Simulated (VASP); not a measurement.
# B3N2Cl (P4/mmm) in VASP: a series of runs

B3N2Cl is run at these levels: PBE; tasks: single point, relaxation of cell and atoms.

Program: VASP 6.6.1. These are calculated values, not measurements. Logs are shortened: lines on timing, memory, paths and dates and some standing lists are left out, and cuts for length are marked.

## 1. The cell of the first run

It takes space group P4/mmm (No. 123, tetragonal). The conventional cell has a = 2.834 Å, b = 2.834 Å, c = 8.474 Å, α = 90.00°, β = 90.00°, γ = 90.00°. B (site symmetry 4mm) has 4 N at 2.38 Å and 4 Cl at 2.54 Å and 6 B at 2.68 to 3.11 Å within 3.2 Å. B (site symmetry 4/mmm) has 8 N at 2.45 Å and 6 B at 2.68 to 2.83 Å within 3.2 Å. N (site symmetry 4mm) has 8 B at 2.38 to 2.45 Å and 5 N at 2.81 to 2.83 Å and 1 Cl at 2.83 Å within 3.1 Å. Within 3.3 Å of Cl (site symmetry 4/mmm) lie 8 B at 2.54 Å and 2 N at 2.83 Å and 4 Cl at 2.83 Å.

The cell was generated, and may not be a known phase.

## 2. Single point, PBE

Input file INCAR:

```
PREC     = Accurate       # precision mode
ENCUT    = 520            # plane-wave cutoff, eV
EDIFF    = 1E-6           # SCF threshold, eV
ISMEAR   = 0              # smearing method
SIGMA    = 0.1            # smearing width, eV
LREAL    = False          # projectors in reciprocal space
LASPH    = True           # aspherical terms in the spheres
NELM     = 80             # most SCF steps
ALGO     = Normal         # electronic algorithm
ISIF     = 2              # what is computed and relaxed
LWAVE    = False          # write WAVECAR
LCHARG   = True           # write CHGCAR
GGA      = PE             # functional
LELF     = True           # ELF
LVHAR    = True         
NBANDS   = 22             # bands
```

Input file KPOINTS:

```
regular mesh
0
Gamma
  6 6 2
```

Input file POSCAR:

```
B3N2Cl
1.0
    2.8342811000      0.0000000000      0.0000000000
    0.0000000000      2.8342811000      0.0000000000
    0.0000000000      0.0000000000      8.4736735300
B N Cl
3 2 1
Direct
    0.5000000000      0.5000000000      0.1837450000
    0.5000000000      0.5000000000      0.5000000000
    0.5000000000      0.5000000000      0.8162550000
    0.0000000000      0.0000000000      0.3342649900
    0.0000000000      0.0000000000      0.6657350100
    0.0000000000      0.0000000000      0.0000000000
```

Potentials or basis: VASP PAW PBE potentials, release 64 (B, N, Cl).

On the command line:

```console
$ cat potpaw_PBE.64/B/POTCAR potpaw_PBE.64/N/POTCAR potpaw_PBE.64/Cl/POTCAR > POTCAR
$ mpirun -np 1 vasp_std > vasp.out
```

OUTCAR:

```text
PREC = Accurate
   ENCUT = 520
   EDIFF = 1E-6
   ISMEAR = 0
   LREAL = False
   LASPH = True
   NELM = 80
   ISIF = 2
   GGA = PE

 ion  position               nearest neighbor table
   1  0.500  0.500  0.184-
   2  0.500  0.500  0.500-
   3  0.500  0.500  0.816-
   4  0.000  0.000  0.334-
   5  0.000  0.000  0.666-
   6  0.000  0.000  0.000-

  LATTYP: Found a simple tetragonal cell.
 ALAT       =     2.8342811000
 C/A-ratio  =     2.9897082297

  Lattice vectors:

 A1 = (   2.8342811000,   0.0000000000,   0.0000000000)
 A2 = (   0.0000000000,   2.8342811000,   0.0000000000)
 A3 = (   0.0000000000,   0.0000000000,   8.4736735300)

Analysis of symmetry for initial positions (statically):
=====================================================================
 Subroutine PRICEL returns:
 Original cell was already a primitive cell.

 Routine SETGRP: Setting up the symmetry group for a
 simple tetragonal supercell.

 Subroutine GETGRP returns: Found 16 space group operations
 (whereof 16 operations were pure point group operations)
 out of a pool of 16 trial point group operations.

The static configuration has the point symmetry D_4h.

Analysis of symmetry for dynamics (positions and initial velocities):
=====================================================================
 Subroutine PRICEL returns:
 Original cell was already a primitive cell.

 Routine SETGRP: Setting up the symmetry group for a
 simple tetragonal supercell.

 Subroutine GETGRP returns: Found 16 space group operations
 (whereof 16 operations were pure point group operations)
 out of a pool of 16 trial point group operations.

The dynamic configuration has the point symmetry D_4h.

 Subroutine INISYM returns: Found 16 space group operations
 (whereof 16 operations are pure point group operations),
 and found     1 'primitive' translations

----------------------------------------------------------------------------------------

                                     Primitive cell

  volume of cell :      68.0703

  direct lattice vectors                    reciprocal lattice vectors
     2.834281100  0.000000000  0.000000000     0.352823155  0.000000000  0.000000000
     0.000000000  2.834281100  0.000000000     0.000000000  0.352823155  0.000000000
     0.000000000  0.000000000  8.473673530     0.000000000  0.000000000  0.118012571

  length of vectors
     2.834281100  2.834281100  8.473673530     0.352823155  0.352823155  0.118012571

  position of ions in fractional coordinates (direct lattice)
     0.500000000  0.500000000  0.183745000
     0.500000000  0.500000000  0.500000000
     0.500000000  0.500000000  0.816255000
     0.000000000  0.000000000  0.334264990
     0.000000000  0.000000000  0.665735010
     0.000000000  0.000000000  0.000000000

  ion indices of the primitive-cell ions
   primitive index   ion index
                 1           1
                 2           2
                 3           3
                 4           4
                 5           5
                 6           6

----------------------------------------------------------------------------------------

 KPOINTS: regular mesh

Automatic generation of k-mesh.
 Grid dimensions read from file:
 generate k-points for:    6    6    2

 Generating k-lattice:

  Cartesian coordinates                     Fractional coordinates (reciprocal lattice)
     0.058803859  0.000000000  0.000000000     0.166666667  0.000000000  0.000000000
     0.000000000  0.058803859  0.000000000     0.000000000  0.166666667  0.000000000
     0.000000000  0.000000000  0.059006286     0.000000000  0.000000000  0.500000000

  Length of vectors
     0.058803859  0.058803859  0.059006286

  Shift w.r.t. Gamma in fractional coordinates (k-lattice)
     0.000000000  0.000000000  0.000000000

 Subroutine IBZKPT returns following result:
 ===========================================

 Found     20 irreducible k-points:

 Following reciprocal coordinates:
            Coordinates               Weight
  0.000000  0.000000  0.000000      1.000000
  0.166667  0.000000  0.000000      4.000000
  0.333333  0.000000  0.000000      4.000000
  0.500000  0.000000  0.000000      2.000000
  0.166667  0.166667  0.000000      4.000000
  0.333333  0.166667  0.000000      8.000000
[... 12 lines left out ...]
  0.500000  0.333333  0.500000      4.000000
  0.500000  0.500000  0.500000      1.000000
   k-points           NKPTS =     20   k-points in BZ     NKDIM =     20   number of bands    NBANDS=     22
   number of dos      NEDOS =    301   number of ions     NIONS =      6
   total plane-waves  NPLWV =  36864
   dimension x,y,z NGX =    24 NGY =   24 NGZ =   64
   dimension x,y,z NGXF=    48 NGYF=   48 NGZF=  128
   ions per type =               3   2   1
   NGX,Y,Z   is equivalent  to a cutoff of  14.08, 14.08, 12.56 a.u.
   NGXF,Y,Z  is equivalent  to a cutoff of  28.15, 28.15, 25.11 a.u.
 SYSTEM =  unknown system
   PREC   = accura    normal or accurate (medium, high low for compatibility)
   ISTART =      0    job   : 0-new  1-cont  2-samecut
   ICHARG =      2    charge: 1-file 2-atom 10-const
   ISPIN  =      1    spin polarized calculation?
   LNONCOLLINEAR =      F non collinear calculations
   LSORBIT =      F    spin-orbit coupling
   LASPH  =      T    aspherical Exc in radial PAW
   ENCUT  =  520.0 eV  38.22 Ry    6.18 a.u.   5.27  5.27 15.76*2*pi/ulx,y,z
   NELM   =     80;   NELMIN=  2; NELMDL= -5     # of ELM steps
   EDIFF  = 0.1E-05   stopping-criterion for ELM
   LREAL  =      F    real-space projection
   EDIFFG = 0.1E-04   stopping-criterion for IOM
   NSW    =      0    number of steps for IOM
   IBRION =     -1    ionic relax: 0-MD 1-quasi-New 2-CG
   NFREE  =      0    steps in history (QN), initial steepest desc. (CG)
   ISIF   =      2    stress and relaxation
   ISYM   =      2    0-nonsym 1-usesym 2-fastsym
   POTIM  = 0.5000    time-step for ionic-motion
   TEBEG  =    0.0;   TEEND  =   0.0 temperature during run
   PSTRESS=    0.0 pullay stress
   NELECT =      26.0000    total number of electrons
   NUPDOWN=      -1.0000    fix difference up-down
   EMIN   =  10.00;   EMAX   =-10.00  energy-range for DOS
   EFERMI =   0.00;   METHOD = LEGACY
   ISMEAR =     0;   SIGMA  =   0.10  broadening in eV -4-tet -1-fermi 0-gaus
   EFERMI_NEDOS =   21; number of points for ismear=-14 and -15
   IALGO  =     38    algorithm
   IMIX   =      4    mixing-type and parameters
     AMIX     =   0.40;   BMIX     =  1.00
     AMIX_MAG =   1.60;   BMIX_MAG =  1.00
  volume/ion in A,a.u.               =      11.35        76.56
  Fermi-wavevector in a.u.,A,eV,Ry     =   1.187809  2.244634 19.196340  1.410891
  Thomas-Fermi vector in A             =   2.323953
   LORBIT       =      0    0 simple, 1 ext, 2 COOP (PROOUT), +10 PAW based schemes
   GGA     = PE    functional components
   LHFCALC =     F    Hartree Fock is set to
   AEXX    =    0.0000 exact exchange contribution
   IVDW    =     0    specifies the selected vdW correction
   LEPSILON=     F    determine dielectric tensor
   LRPA    =     F    only Hartree local field effects (RPA)
 non-spin polarized calculation
 Gauss-broadening in eV      SIGMA  =   0.10
  energy-cutoff  :      520.00
  volume of cell :       68.07
 maximum number of plane-waves:      1856
 NGX is ok and might be reduce to    24

 number of electron      25.9999998 magnetization

 Free energy of the ion-electron system (eV)
  ---------------------------------------------------
  ext. energy  EPLUGINS =         0.00000000
  ---------------------------------------------------
  free energy    TOTEN  =       -21.18134046 eV

  energy without entropy =      -21.16108847  energy(sigma->0) =      -21.17121447

 E-fermi :   4.0529     XC(G=0): -10.8691

 val. band max:        4.0340940365   @ k =   0.0000   0.0000   0.5000
 cond. band min:       4.0803545729   @ k =   0.3333   0.0000   0.5000
 fundamental gap:      0.0462605364
 Fermi energy:         4.0529086797

 k-point     1 :       0.0000    0.0000    0.0000
  band No.  band energies     occupation
      1     -13.8754      2.00000
      2     -10.5718      2.00000
      3     -10.0701      2.00000
      4      -4.1660      2.00000
      5      -2.6657      2.00000
      6       0.8866      2.00000
[... 14 lines left out ...]
     21       9.3610      0.00000
     22      10.5738      0.00000

 k-point     2 :       0.1667    0.0000    0.0000
  band No.  band energies     occupation
      1     -13.5644      2.00000
      2     -10.2737      2.00000
      3      -9.7820      2.00000
      4      -3.8247      2.00000
      5      -2.4050      2.00000
      6      -1.1715      2.00000
[... 14 lines left out ...]
     21       9.4387      0.00000
     22       9.5761      0.00000

 k-point     3 :       0.3333    0.0000    0.0000
  band No.  band energies     occupation
      1     -12.8018      2.00000
      2      -9.5318      2.00000
      3      -9.0756      2.00000
      4      -4.0320      2.00000
      5      -2.9616      2.00000
      6      -2.1389      2.00000
[... 14 lines left out ...]
     21       9.2157      0.00000
     22       9.4113      0.00000

 k-point     4 :       0.5000    0.0000    0.0000
  band No.  band energies     occupation
      1     -12.3023      2.00000
      2      -9.0287      2.00000
      3      -8.6121      2.00000
      4      -5.2568      2.00000
      5      -3.0089      2.00000
      6      -2.6165      2.00000
[... 14 lines left out ...]
     21       8.9681      0.00000
     22       9.1695      0.00000

 k-point     5 :       0.1667    0.1667    0.0000
  band No.  band energies     occupation
      1     -13.2586      2.00000
      2      -9.9845      2.00000
      3      -9.5042      2.00000
      4      -3.4915      2.00000
      5      -2.1839      2.00000
      6      -1.3256      2.00000
[... 14 lines left out ...]
     21       9.4473      0.00000
     22       9.6440      0.00000

 k-point     6 :       0.3333    0.1667    0.0000
  band No.  band energies     occupation
      1     -12.5127      2.00000
      2      -9.2715      2.00000
      3      -8.8300      2.00000
      4      -3.6910      2.00000
      5      -2.6465      2.00000
      6      -1.8356      2.00000
[... 14 lines left out ...]
     21       8.9031      0.00000
     22       9.1975      0.00000

 k-point     7 :       0.5000    0.1667    0.0000
  band No.  band energies     occupation
      1     -12.0284      2.00000
      2      -8.7964      2.00000
      3      -8.3959      2.00000
      4      -4.8622      2.00000
      5      -2.6059      2.00000
      6      -2.2138      2.00000
[... 224 lines left out ...]
      6      -2.1263      2.00000
[... 14 lines left out ...]
     21       8.1920      0.00000
     22       9.3031      0.00000

 k-point    17 :       0.5000    0.1667    0.5000
  band No.  band energies     occupation
      1     -12.0258      2.00000
      2      -8.9142      2.00000
      3      -8.2531      2.00000
      4      -4.8157      2.00000
      5      -3.1660      2.00000
      6      -1.7398      2.00000
[... 14 lines left out ...]
     21       8.0051      0.00000
     22       8.3542      0.00000

 k-point    18 :       0.3333    0.3333    0.5000
  band No.  band energies     occupation
      1     -11.8159      2.00000
      2      -8.7609      2.00000
      3      -8.1174      2.00000
      4      -3.0428      2.00000
      5      -2.0270      2.00000
      6      -1.9692      2.00000
[... 14 lines left out ...]
     21       8.3127      0.00000
     22       8.4245      0.00000

 k-point    19 :       0.5000    0.3333    0.5000
  band No.  band energies     occupation
      1     -11.3778      2.00000
      2      -8.3433      2.00000
      3      -7.7966      2.00000
      4      -3.7243      2.00000
      5      -1.9728      2.00000
      6      -1.6494      2.00000
[... 14 lines left out ...]
     21       8.0353      0.00000
     22       8.1604      0.00000

 k-point    20 :       0.5000    0.5000    0.5000
  band No.  band energies     occupation
      1     -10.9774      2.00000
      2      -7.9947      2.00000
      3      -7.5292      2.00000
      4      -2.7460      2.00000
      5      -2.7460      2.00000
      6      -0.5140      2.00000
[... 14 lines left out ...]
     21       7.9023      0.00000
     22       8.0458      0.00000

------------------------ aborting loop because EDIFF is reached ----------------------------------------

  FORCE on cell =-STRESS in cart. coord.  units (eV):
  Direction    XX          YY          ZZ          XY          YZ          ZX
  --------------------------------------------------------------------------------------
  -------------------------------------------------------------------------------------
  Total       -9.1249591     -9.1249591     -7.1510854      0.0000000      0.0000000     -0.0000000
  in kB     -214.7751053   -214.7751053   -168.3158360      0.0000000      0.0000000     -0.0000000
  external PRESSURE =    -199.2886822 kB  Pullay stress =       0.0000000 kB

 VOLUME and BASIS-vectors are now :
 -----------------------------------------------------------------------------
  energy-cutoff  :      520.00
  volume of cell :       68.07
      direct lattice vectors                 reciprocal lattice vectors
     2.834281100  0.000000000  0.000000000     0.352823155  0.000000000  0.000000000
     0.000000000  2.834281100  0.000000000     0.000000000  0.352823155  0.000000000
     0.000000000  0.000000000  8.473673530     0.000000000  0.000000000  0.118012571

 POSITION                                       TOTAL-FORCE (eV/Angst)
 -----------------------------------------------------------------------------------
      1.41714      1.41714      1.55700        -0.000000     -0.000000      2.324738
      1.41714      1.41714      4.23684        -0.000000      0.000000      0.000000
      1.41714      1.41714      6.91668         0.000000      0.000000     -2.324738
      0.00000      0.00000      2.83245        -0.000000      0.000000     -0.294036
      0.00000      0.00000      5.64122        -0.000000      0.000000      0.294036
      0.00000      0.00000      0.00000        -0.000000      0.000000      0.000000
 -----------------------------------------------------------------------------------
    total drift:                                0.000000      0.000000      0.000000

  FREE ENERGIE OF THE ION-ELECTRON SYSTEM (eV)
  ---------------------------------------------------
  free  energy   TOTEN  =       -21.1813404618 eV

  energy  without entropy=      -21.1610884749  energy(sigma->0) =      -21.17121447
```

It took 26 s on 1 thread of Intel Xeon 6975P-C (Granite Rapids), shared host; peak memory 0.19 GiB.

Results:

```
Free energy            : -21.1813 eV
Pressure               : -19.9 GPa
Largest force          : 2.325 eV/Å
Band gap on the k mesh : zero (bands 13 and 14 overlap by 2.25 eV)
```

Forces in eV/Å, atoms in the order of the input:
```
B    0.000  0.000  2.325
B    0.000  0.000  0.000
B    0.000  0.000 -2.325
N    0.000  0.000 -0.294
N    0.000  0.000  0.294
Cl   0.000  0.000  0.000
```

Caveat: the k points lie up to 0.37 Å⁻¹ apart, too coarse for converged energies and pressures of a metal; forces of over 1 eV/Å act on the atoms, so gaps and moduli don't describe the material at rest.

(Continued in part 2 of 3.)

The gap in the log of VASP goes by the Fermi energy; the results here count the filled bands.